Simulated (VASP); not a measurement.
# Si (Imma) in VASP: single point with LDA

Aim: the single point of Si with LDA.

Everything below comes from runs of VASP 6.6.1. Logs are shortened: lines on timing, memory, paths and dates and some standing lists are left out, and cuts for length are marked.

## Step 1: The cell of the first run

Symmetry: Imma, No. 74, orthorhombic system. Conventional cell: a = 3.759 Å, b = 3.955 Å, c = 5.594 Å, α = 90.00°, β = 90.00°, γ = 90.00°. Si (site symmetry mm2) has 4 Si at 2.36 to 2.40 Å within 3.1 Å.

## Step 2: Single point, LDA

INCAR reads:

```
SYSTEM = Si
  PREC = Accurate
  ENCUT = 500
  EDIFF = 1E-6
  ISMEAR = 0
  SIGMA = 0.01
  LREAL = .FALSE.
  LASPH = .TRUE.
  NELM = 120
  ALGO = Normal
  ISIF = 2
  LWAVE = .FALSE.
  LCHARG = .TRUE.
  GGA = CA
  LELF = .TRUE.
  LVHAR = .TRUE.
  NBANDS = 16
  GGA_COMPAT = .FALSE.
```

KPOINTS reads:

```
regular mesh
0
G
  10 6 10
  0 0 0
```

POSCAR reads:

```
Si
1.0
    3.9554811151      0.0000000000      0.0000000000
    0.0000000000      5.5938950236      0.0000000000
    0.0000000000      0.0000000000      3.7592393275
Si
4
Direct
    0.0000000000      0.0027907416      0.0000000000
    0.5000000000      0.2472092584      0.0000000000
    0.5000000000      0.5027907416      0.5000000000
    0.0000000000      0.7472092584      0.5000000000
```

Potentials or basis: VASP PAW LDA potentials, release 64 (Si).

Command:

```console
$ cat potpaw_LDA.64/Si/POTCAR > POTCAR
$ mpirun -np 1 vasp_std > vasp.out
```

OUTCAR:

```text
SYSTEM = Si
   PREC = Accurate
   ENCUT = 500
   EDIFF = 1E-6
   ISMEAR = 0
   LREAL = .FALSE.
   LASPH = .TRUE.
   NELM = 120
   ISIF = 2
   GGA = CA

 ion  position               nearest neighbor table
   1  0.000  0.003  0.000-   4 2.36   4 2.36   2 2.40   2 2.40
   2  0.500  0.247  0.000-   3 2.36   3 2.36   1 2.40   1 2.40
   3  0.500  0.503  0.500-   2 2.36   2 2.36   4 2.40   4 2.40
   4  0.000  0.747  0.500-   1 2.36   1 2.36   3 2.40   3 2.40

  LATTYP: Found a simple orthorhombic cell.
 ALAT       =     3.7592393275
 B/A-ratio  =     1.0522025257
 C/A-ratio  =     1.4880390782

  Lattice vectors:

 A1 = (   0.0000000000,   0.0000000000,   3.7592393275)
 A2 = (   3.9554811151,   0.0000000000,   0.0000000000)
 A3 = (   0.0000000000,   5.5938950236,   0.0000000000)

Analysis of symmetry for initial positions (statically):
=====================================================================
 Subroutine PRICEL returns following result:

  LATTYP: Found a body centered orthorhombic cell.
 ALAT       =     3.7592393275
 B/A-ratio  =     1.0522025257
 C/A-ratio  =     1.4880390782

  Lattice vectors:

 A1 = (  -1.9777405576,  -2.7969475118,  -1.8796196638)
 A2 = (   1.9777405576,  -2.7969475118,   1.8796196638)
 A3 = (  -1.9777405576,   2.7969475118,   1.8796196638)

   2 primitive cells build up your supercell.

 Routine SETGRP: Setting up the symmetry group for a
 simple orthorhombic supercell.

 Subroutine GETGRP returns: Found  8 space group operations
 (whereof  4 operations were pure point group operations)
 out of a pool of  8 trial point group operations.

The static configuration has the point symmetry C_2v.
 The point group associated with its full space group is D_2h.

Analysis of symmetry for dynamics (positions and initial velocities):
=====================================================================
 Subroutine PRICEL returns following result:

  LATTYP: Found a body centered orthorhombic cell.
 ALAT       =     3.7592393275
 B/A-ratio  =     1.0522025257
 C/A-ratio  =     1.4880390782

  Lattice vectors:

 A1 = (  -1.9777405576,  -2.7969475118,  -1.8796196638)
 A2 = (   1.9777405576,  -2.7969475118,   1.8796196638)
 A3 = (  -1.9777405576,   2.7969475118,   1.8796196638)

   2 primitive cells build up your supercell.

 Routine SETGRP: Setting up the symmetry group for a
 simple orthorhombic supercell.

 Subroutine GETGRP returns: Found  8 space group operations
 (whereof  4 operations were pure point group operations)
 out of a pool of  8 trial point group operations.

The dynamic configuration has the point symmetry C_2v.
 The point group associated with its full space group is D_2h.

 Subroutine INISYM returns: Found  8 space group operations
 (whereof  4 operations are pure point group operations),
 and found     2 'primitive' translations

----------------------------------------------------------------------------------------

                                     Primitive cell

  volume of cell :      41.5895

  direct lattice vectors                    reciprocal lattice vectors
    -1.977740558 -2.796947512 -1.879619664    -0.252813747 -0.178766315  0.000000000
     1.977740558 -2.796947512  1.879619664    -0.000000000 -0.178766315  0.266011263
    -1.977740558  2.796947512  1.879619664    -0.252813747  0.000000000  0.266011263

  length of vectors
     3.907344773  3.907344773  3.907344773     0.309632340  0.320498654  0.366983354

  position of ions in fractional coordinates (direct lattice)
     0.997209258  0.997209258  0.000000000
     0.252790742  0.752790742  0.500000000

  ion indices of the primitive-cell ions
   primitive index   ion index
                 1           1
                 2           2

----------------------------------------------------------------------------------------

 KPOINTS: regular mesh

Automatic generation of k-mesh.
 Grid dimensions read from file:
 generate k-points for:   10    6   10

 Generating k-lattice:

  Cartesian coordinates                     Fractional coordinates (reciprocal lattice)
     0.025281375  0.000000000  0.000000000     0.100000000  0.000000000  0.000000000
     0.000000000  0.029794386  0.000000000     0.000000000  0.166666667  0.000000000
     0.000000000  0.000000000  0.026601126     0.000000000  0.000000000  0.100000000

  Length of vectors
     0.025281375  0.029794386  0.026601126

  Shift w.r.t. Gamma in fractional coordinates (k-lattice)
     0.000000000  0.000000000  0.000000000

 Subroutine IBZKPT returns following result:
 ===========================================

 Found    144 irreducible k-points:

 Following reciprocal coordinates:
            Coordinates               Weight
  0.000000  0.000000  0.000000      1.000000
  0.100000  0.000000  0.000000      2.000000
  0.200000  0.000000  0.000000      2.000000
  0.300000  0.000000  0.000000      2.000000
  0.400000  0.000000  0.000000      2.000000
  0.500000  0.000000  0.000000      1.000000
[... 16 lines left out ...]
  0.400000  0.500000  0.000000      2.000000
  0.500000  0.500000  0.000000      1.000000
 [... further k-points ...]
   k-points           NKPTS =    144   k-points in BZ     NKDIM =    144   number of bands    NBANDS=     16
   number of dos      NEDOS =    301   number of ions     NIONS =      4
   total plane-waves  NPLWV =  35280
   dimension x,y,z NGX =    30 NGY =   42 NGZ =   28
   dimension x,y,z NGXF=    60 NGYF=   84 NGZF=   56
   ions per type =               4
   NGX,Y,Z   is equivalent  to a cutoff of  12.61, 12.48, 12.38 a.u.
   NGXF,Y,Z  is equivalent  to a cutoff of  25.22, 24.96, 24.77 a.u.
 SYSTEM =  Si
   PREC   = accura    normal or accurate (medium, high low for compatibility)
   ISTART =      0    job   : 0-new  1-cont  2-samecut
   ICHARG =      2    charge: 1-file 2-atom 10-const
   ISPIN  =      1    spin polarized calculation?
   LNONCOLLINEAR =      F non collinear calculations
   LSORBIT =      F    spin-orbit coupling
   LASPH  =      T    aspherical Exc in radial PAW
   ENCUT  =  500.0 eV  36.75 Ry    6.06 a.u.   7.21 10.20  6.85*2*pi/ulx,y,z
   NELM   =    120;   NELMIN=  2; NELMDL= -5     # of ELM steps
   EDIFF  = 0.1E-05   stopping-criterion for ELM
   LREAL  =      F    real-space projection
   EDIFFG = 0.1E-04   stopping-criterion for IOM
   NSW    =      0    number of steps for IOM
   IBRION =     -1    ionic relax: 0-MD 1-quasi-New 2-CG
   NFREE  =      0    steps in history (QN), initial steepest desc. (CG)
   ISIF   =      2    stress and relaxation
   ISYM   =      2    0-nonsym 1-usesym 2-fastsym
   POTIM  = 0.5000    time-step for ionic-motion
   TEBEG  =    0.0;   TEEND  =   0.0 temperature during run
   PSTRESS=    0.0 pullay stress
   NELECT =      16.0000    total number of electrons
   NUPDOWN=      -1.0000    fix difference up-down
   EMIN   =  10.00;   EMAX   =-10.00  energy-range for DOS
   EFERMI =   0.00;   METHOD = LEGACY
   ISMEAR =     0;   SIGMA  =   0.01  broadening in eV -4-tet -1-fermi 0-gaus
   EFERMI_NEDOS =   21; number of points for ismear=-14 and -15
   IALGO  =     38    algorithm
   IMIX   =      4    mixing-type and parameters
     AMIX     =   0.40;   BMIX     =  1.00
     AMIX_MAG =   1.60;   BMIX_MAG =  1.00
  volume/ion in A,a.u.               =      20.79       140.33
  Fermi-wavevector in a.u.,A,eV,Ry     =   0.945026  1.785840 12.151004  0.893074
  Thomas-Fermi vector in A             =   2.072887
   LORBIT       =      0    0 simple, 1 ext, 2 COOP (PROOUT), +10 PAW based schemes
   GGA     = CA    functional components
   LHFCALC =     F    Hartree Fock is set to
   AEXX    =    0.0000 exact exchange contribution
   IVDW    =     0    specifies the selected vdW correction
   LEPSILON=     F    determine dielectric tensor
   LRPA    =     F    only Hartree local field effects (RPA)
 non-spin polarized calculation
 Gauss-broadening in eV      SIGMA  =   0.01
  energy-cutoff  :      500.00
  volume of cell :       83.18
 maximum number of plane-waves:      2162
 NGX is ok and might be reduce to    30

 number of electron      16.0000001 magnetization

 Free energy of the ion-electron system (eV)
  ---------------------------------------------------
  ext. energy  EPLUGINS =         0.00000000
  ---------------------------------------------------
  free energy    TOTEN  =       -23.71377580 eV

  energy without entropy =      -23.71377580  energy(sigma->0) =      -23.71377580

 E-fermi :   5.7578     XC(G=0):  -9.4654

 val. band max:        5.6813272937   @ k =   0.0000   0.0000   0.0000
 cond. band min:       5.8386256017   @ k =   0.0000   0.0000   0.0000
 fundamental gap:      0.1572983080
 Fermi energy:         5.7577605251

 k-point     1 :       0.0000    0.0000    0.0000
  band No.  band energies     occupation
      1      -6.3120      2.00000
      2      -2.5074      2.00000
      3      -2.2990      2.00000
      4       2.4582      2.00000
      5       3.0953      2.00000
      6       5.2481      2.00000
[... 8 lines left out ...]
     15      12.8657      0.00000
     16      12.9375      0.00000

 k-point     2 :       0.1000    0.0000    0.0000
  band No.  band energies     occupation
      1      -6.2312      2.00000
      2      -2.5532      2.00000
      3      -2.2099      2.00000
      4       2.0275      2.00000
      5       3.1588      2.00000
      6       4.4657      2.00000
[... 8 lines left out ...]
     15      12.8277      0.00000
     16      12.9681      0.00000

 k-point     3 :       0.2000    0.0000    0.0000
  band No.  band energies     occupation
      1      -5.9912      2.00000
      2      -2.7391      2.00000
      3      -1.9429      2.00000
      4       1.3686      2.00000
      5       3.1927      2.00000
      6       3.3456      2.00000
[... 8 lines left out ...]
     15      12.3404      0.00000
     16      12.8691      0.00000

 k-point     4 :       0.3000    0.0000    0.0000
  band No.  band energies     occupation
      1      -5.5993      2.00000
      2      -3.1501      2.00000
      3      -1.4994      2.00000
      4       1.0460      2.00000
      5       1.9611      2.00000
      6       3.1679      2.00000
[... 8 lines left out ...]
     15      11.9352      0.00000
     16      12.1389      0.00000

 k-point     5 :       0.4000    0.0000    0.0000
  band No.  band energies     occupation
      1      -5.0712      2.00000
      2      -3.7602      2.00000
      3      -0.8819      2.00000
      4       0.8571      2.00000
      5       1.1639      2.00000
      6       2.3218      2.00000
[... 8 lines left out ...]
     15      11.2975      0.00000
     16      11.8796      0.00000

 k-point     6 :       0.5000    0.0000    0.0000
  band No.  band energies     occupation
      1      -4.4377      2.00000
      2      -4.4377      2.00000
      3      -0.0943      2.00000
      4      -0.0943      2.00000
      5       1.6258      2.00000
      6       1.6258      2.00000
[... 8 lines left out ...]
     15      11.4908      0.00000
     16      11.4908      0.00000
[... 267 lines left out ...]
 k-point    21 :       0.2000    0.5000    0.0000
  band No.  band energies     occupation
      1      -5.0147      2.00000
      2      -5.0147      2.00000
      3       0.5273      2.00000
      4       0.5273      2.00000
      5       3.4419      2.00000
      6       3.4419      2.00000
[... 8 lines left out ...]
     15      10.3156      0.00000
     16      10.3156      0.00000

 k-point    22 :       0.3000    0.5000    0.0000
  band No.  band energies     occupation
      1      -4.6995      2.00000
      2      -4.6995      2.00000
      3      -0.4031      2.00000
      4      -0.4031      2.00000
      5       3.7015      2.00000
      6       3.7015      2.00000
[... 8 lines left out ...]
     15      11.2374      0.00000
     16      11.2374      0.00000

 k-point    23 :       0.4000    0.5000    0.0000
  band No.  band energies     occupation
      1      -4.3610      2.00000
      2      -4.3610      2.00000
      3      -1.1525      2.00000
      4      -1.1525      2.00000
      5       4.0098      2.00000
      6       4.0098      2.00000
[... 8 lines left out ...]
     15      12.8486      0.00000
     16      12.8486      0.00000

 k-point    24 :       0.5000    0.5000    0.0000
  band No.  band energies     occupation
      1      -4.1945      2.00000
      2      -4.1945      2.00000
      3      -1.4613      2.00000
      4      -1.4613      2.00000
      5       4.1647      2.00000
      6       4.1647      2.00000
[... 8 lines left out ...]
     15      13.0384      0.00000
     16      13.0384      0.00000

 [... further k-points ...]

------------------------ aborting loop because EDIFF is reached ----------------------------------------

  FORCE on cell =-STRESS in cart. coord.  units (eV):
  Direction    XX          YY          ZZ          XY          YZ          ZX
  --------------------------------------------------------------------------------------
  -------------------------------------------------------------------------------------
  Total       -3.8586663     -3.3075030      0.0366105      0.0000000      0.0000000      0.0000000
  in kB      -74.3248774    -63.7084770      0.7051835      0.0000000      0.0000000      0.0000000
  external PRESSURE =     -45.7760570 kB  Pullay stress =       0.0000000 kB

 VOLUME and BASIS-vectors are now :
 -----------------------------------------------------------------------------
  energy-cutoff  :      500.00
  volume of cell :       83.18
      direct lattice vectors                 reciprocal lattice vectors
     3.955481115  0.000000000  0.000000000     0.252813747  0.000000000  0.000000000
     0.000000000  5.593895024  0.000000000     0.000000000  0.178766315  0.000000000
     0.000000000  0.000000000  3.759239328     0.000000000  0.000000000  0.266011263

 POSITION                                       TOTAL-FORCE (eV/Angst)
 -----------------------------------------------------------------------------------
      0.00000      0.01561      0.00000         0.000000      0.000861     -0.000000
      1.97774      1.38286      0.00000        -0.000000     -0.000861      0.000000
      1.97774      2.81256      1.87962         0.000000      0.000861     -0.000000
      0.00000      4.17981      1.87962         0.000000     -0.000861      0.000000
 -----------------------------------------------------------------------------------
    total drift:                                0.000000     -0.000000      0.000000

  FREE ENERGIE OF THE ION-ELECTRON SYSTEM (eV)
  ---------------------------------------------------
  free  energy   TOTEN  =       -23.7137757959 eV

  energy  without entropy=      -23.7137757959  energy(sigma->0) =      -23.71377580
```

Run time: 2.5 min. Hardware: 1 thread of Intel Xeon 8481C, shared host; peak memory 0.24 GiB.

What came out:

```
Free energy            : -23.7138 eV
Pressure               : -4.6 GPa
Band gap on the k mesh : 0.16 eV
```

Levels at points of the mesh, in eV from the valence-band top:
```csv
k point,band 6,band 7,band 8,band 9,band 10,band 11
"(0.00, 0.00, 0.00)",-0.43,-0.43,0.00,0.16,0.89,1.86
"(0.50, 0.00, 0.00)",-4.06,-1.21,-1.21,2.48,2.48,4.56
"(0.00, 0.50, 0.00)",-2.30,-1.70,-1.70,0.89,0.89,2.78
"(0.50, 0.50, 0.00)",-1.52,-1.11,-1.11,1.18,1.18,3.00
"(0.00, 0.00, 0.50)",-3.97,-1.64,-1.64,1.94,1.94,4.22
"(0.50, 0.00, 0.50)",-3.10,-3.10,-3.10,0.32,0.32,0.32
"(0.00, 0.50, 0.50)",-1.63,-1.52,-1.52,0.76,0.76,2.89
"(0.50, 0.50, 0.50)",-4.00,-4.00,-4.00,3.70,3.70,3.70
```

Caveat: the stress differs along the axes, from -7 to 0 GPa. A k mesh can miss the band edges.
